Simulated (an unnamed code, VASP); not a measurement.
## Ag in VASP and in the unnamed code

File INCAR:

```
PREC     = Accurate       # precision mode
ENCUT    = 500            # plane-wave cutoff, eV
EDIFF    = 1E-6           # SCF threshold, eV
ISMEAR   = 0              # smearing method
SIGMA    = 0.1            # smearing width, eV
LREAL    = F              # projectors in reciprocal space
LASPH    = T              # aspherical terms in the spheres
NELM     = 120            # most SCF steps
ALGO     = Normal         # electronic algorithm
ISIF     = 2              # what is computed and relaxed
LWAVE    = F              # write WAVECAR
LCHARG   = F              # write CHGCAR
NBANDS   = 12             # bands
GGA_COMPAT= F
```

The input KPOINTS:

```
regular mesh
0
Gamma
  8 8 8
```

POSCAR

```
Ag
1.0
   -1.6229757833      1.6229757833      1.6229757833
    1.6229757833     -1.6229757833      1.6229757833
    1.6229757833      1.6229757833     -1.6229757833
Ag
1
Direct
    0.0000000000      0.0000000000      0.0000000000
```

Input for the unnamed code:

```yaml
crystal:
  lattice:
    - [-1.6229757833, 1.6229757833, 1.6229757833]
    - [1.6229757833, -1.6229757833, 1.6229757833]
    - [1.6229757833, 1.6229757833, -1.6229757833]
  atoms:
    - { symbol: Ag, position: [0.0, 0.0, 0.0] }
basis:
  ecutwfc: 420
kpoints:
  mp_grid: { grid: [8, 8, 8] }
hamiltonian:
  xc: lda
scf:
  occupations: { method: gaussian, width: 0.1 }
output:
  forces: true
  stress: true
  eigenvalues: true
```

Alike in both runs: task single point; functional LDA; k mesh 8 × 8 × 8; occupations gaussian, width 0.1 eV; no spin polarisation.

```csv
,VASP,unnamed code
version,VASP 6.6.1,unnamed code
potentials or method,"VASP PAW LDA potentials, release 64 (Ag)","scalar-relativistic, plane waves, PAW"
plane-wave cutoff (eV),500,420
valence electrons in the cell,11,19
```

VASP gave:

| Item | Value |
| --- | --- |
| gap on the k mesh at the Fermi level (eV) | none |
| pressure (GPa) | -6.6 |

What did the unnamed code give for the same quantities?

gap on the k mesh at the Fermi level (eV): none; pressure (GPa): -6.8.

LDA's correlation is that of Perdew and Zunger in VASP and of Perdew and Wang (1992) in the unnamed code. A gap of «none» marks a metal or a gap that the smearing closes. VASP's potentials hold 11 valence electrons a cell and the unnamed code's 19, so a difference there can come from the potentials and not from the codes.

How long it took:

|  | VASP | unnamed code |
| --- | --- | --- |
| wall time | not given | 0.63 s |
| run on | 1 core | 4 threads |
| processor | Intel Xeon 8259CL | Arm Neoverse N1 |
| launch command | `mpirun -np 1 vasp_std > vasp.out` | `dft run input.yaml --threads 4 --pin off --max-ram 10240MiB --backend cpu --events-out ev --progress --plain --runs-dir out` |

Each run was timed once on a shared host, so it is rough. A run may also have computed things that aren't shown. The unnamed code was a development build. These times show the scale of the cost.
